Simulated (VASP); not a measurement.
Set up this calculation in VASP 6.6.1, as the native input.

```
Task                   : single point
Functional             : r2SCAN
Potentials or basis    : VASP PAW PBE potentials, release 64 (Nb_sv, H)
Cutoff                 : 520 eV
k mesh                 : 3 × 3 × 3
Occupations            : gaussian, width 0.1 eV
Spin                   : no spin polarisation
Dipole correction      : no
Further INCAR settings : LREAL = Auto; ALGO = Normal; EDIFF = 1e-06; NBANDS = 146
```

System: Nb20H (a cell with a defect).

```
CELL_PARAMETERS angstrom
1.65228 -4.95685 4.95685
-4.95685 1.65228 4.95685
-4.95685 -4.95685 -1.65228
ATOMIC_POSITIONS crystal
Nb 0.29829 0.30132 0.79984
Nb 0.10774 0.10180 0.59469
Nb 0.89930 0.39911 0.90112
Nb 0.69233 0.20529 0.69820
Nb 0.50173 0.00020 0.49865
Nb 0.39998 0.89878 0.90119
Nb 0.20116 0.69813 0.70016
Nb 0.00009 0.50042 0.49921
Nb 0.79706 0.79130 0.80034
Nb 0.59733 0.59935 0.59817
Nb 0.40002 0.40107 0.39894
Nb 0.20265 0.20178 0.20067
Nb 0.00291 0.99966 0.00869
Nb 0.79994 0.30081 0.29955
Nb 0.59883 0.09980 0.10186
Nb 0.30147 0.80082 0.30035
Nb 0.10051 0.60030 0.10076
Nb 0.90067 0.89887 0.40087
Nb 0.69944 0.69922 0.19967
Nb 0.49851 0.49960 0.99917
H 0.90004 0.02424 0.77571
```

These files were run (other wordings do the same):

POSCAR

```
Nb20H
1.0
    1.6522847899     -4.9568543698      4.9568543698
   -4.9568543698      1.6522847899      4.9568543698
   -4.9568543698     -4.9568543698     -1.6522847899
Nb H
20 1
Direct
    0.2982851703      0.3013220257      0.7998418663
    0.1077376316      0.1017976750      0.5946886433
    0.8993046229      0.3991083160      0.9011157514
    0.6923318286      0.2052912440      0.6982009742
    0.5017259162      0.0001982709      0.4986483595
    0.3999792917      0.8987814686      0.9011926752
    0.2011644433      0.6981332498      0.7001581731
    0.0000885138      0.5004243246      0.4992100968
    0.7970625633      0.7912961542      0.8003413564
    0.5973341012      0.5993505514      0.5981732423
    0.4000207192      0.4010745630      0.3989394891
    0.2026542894      0.2017812559      0.2006652255
    0.0029125427     -0.0003415876      0.0086933258
    0.7999350100      0.3008055591      0.2995528997
    0.5988335704      0.0998017115      0.1018585604
    0.3014676423      0.8008152760      0.3003452571
    0.1005104271      0.6002974524      0.1007632589
    0.9006706102      0.8988700732      0.4008716318
    0.6994368689      0.6992221662      0.1996660334
    0.4985113372      0.4995975603     -0.0008270669
   -0.0999640625      1.0242436173      0.7757089806
```

INCAR.step1

```
ALGO = Normal
EDIFF = 1E-4
ENCUT = 520
GGA = PE
ISMEAR = 0
KPAR = 2
LASPH = T
LCHARG = F
LREAL = Auto
LWAVE = T
NBANDS = 146
NELM = 80
PREC = Accurate
SIGMA = 0.1
```

INCAR.step2

```
ALGO = Normal
EDIFF = 1E-6
ENCUT = 520
ISIF = 2
ISMEAR = 0
ISTART = 1
KPAR = 2
LASPH = T
LCHARG = F
LMIXTAU = T
LREAL = Auto
LWAVE = F
METAGGA = R2SCAN
NBANDS = 146
NELM = 80
PREC = Accurate
SIGMA = 0.1
```

KPOINTS

```
k-points
0
Gamma
  3 3 3
```

Potentials or basis: VASP PAW PBE potentials, release 64 (Nb_sv, H).

Run with:

```bash
$ cat potpaw_PBE.64/Nb_sv/POTCAR potpaw_PBE.64/H/POTCAR > POTCAR
$ cp INCAR.step1 INCAR
$ mpirun -np 2 vasp_std > vasp.out
$ cp INCAR.step2 INCAR
$ mpirun -np 2 vasp_std > vasp.out
```

Results of the run:

```
Pressure               : 0.7 GPa
Largest force          : 0.007 eV/Å
Band gap on the k mesh : zero (an odd number of electrons rules out a gap without spin polarisation)
```

Caveat: the PAW data sets were made with another functional, which shifts forces and pressure a little.

Wall time 17 min on 2 MPI ranks on Intel(R) Xeon(R) 6975P-C (Granite Rapids), on a shared host, peak memory 0.71 GiB a rank.
